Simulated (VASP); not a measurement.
Set up this calculation in VASP 6.6.1, as the native input.

* Task: relaxation of the atoms
* Functional: PBEsol
* Potentials or basis: VASP PAW PBE potentials, release 64 (Al, N)
* Cutoff: 520 eV
* k mesh: 8 × 8 × 4
* Occupations: gaussian, width 0.02 eV
* Spin: no spin polarisation
* Dipole correction: no
* Further INCAR settings: ALGO = Normal; EDIFF = 1e-07; IBRION = 2; EDIFFG = -0.002; NSW = 60

The structure of AlN lies in POSCAR:

```
AlN
1.0
    3.1447209502      0.0000000000      0.0000000000
   -1.5723604751      2.6867988984      0.0000000000
    0.0000000000      0.0000000000      4.9728201814
Al N
2 2
Direct
    0.3329614227      0.6659228455     -0.0005779895
    0.6670385773      0.3340771545      0.4994220105
    0.3321116335      0.6642232671      0.3825779895
    0.6678883665      0.3357767329      0.8825779895
```

This cell differs from its parent crystal: strained cell.

These files were run (other wordings do the same):

INCAR

```
SYSTEM = AlN
  PREC = Accurate
  ENCUT = 520
  EDIFF = 1E-7
  ISMEAR = 0
  SIGMA = 0.02
  LREAL = .FALSE.
  LASPH = .TRUE.
  NELM = 120
  ALGO = Normal
  ISIF = 2
  LWAVE = .FALSE.
  LCHARG = .FALSE.
  GGA = PS
  IBRION = 2
  NSW = 60
  EDIFFG = -0.002
  GGA_COMPAT = .FALSE.
  NELMIN = 4
```

KPOINTS

```
Automatic mesh
0
G
  8 8 4
  0 0 0
```

Potentials or basis: VASP PAW PBE potentials, release 64 (Al, N).

Launch:

```sh
$ cat potpaw_PBE.64/Al/POTCAR potpaw_PBE.64/N/POTCAR > POTCAR
$ mpirun -np 1 vasp_std > vasp.out
```

It gave:

* Energy gained by relaxing: 0.0 meV/atom
* Ionic steps: 3
* Pressure after relaxing: -0.9 GPa
* Band gap on the k mesh: 4.05 eV

Caveat: the cell differs from its parent crystal (strained cell); the PAW data sets were made with another functional, which shifts forces and pressure a little.

It took 82 s on 1 thread of Intel Xeon 8259CL, with other jobs on the host, peak memory 0.17 GiB.
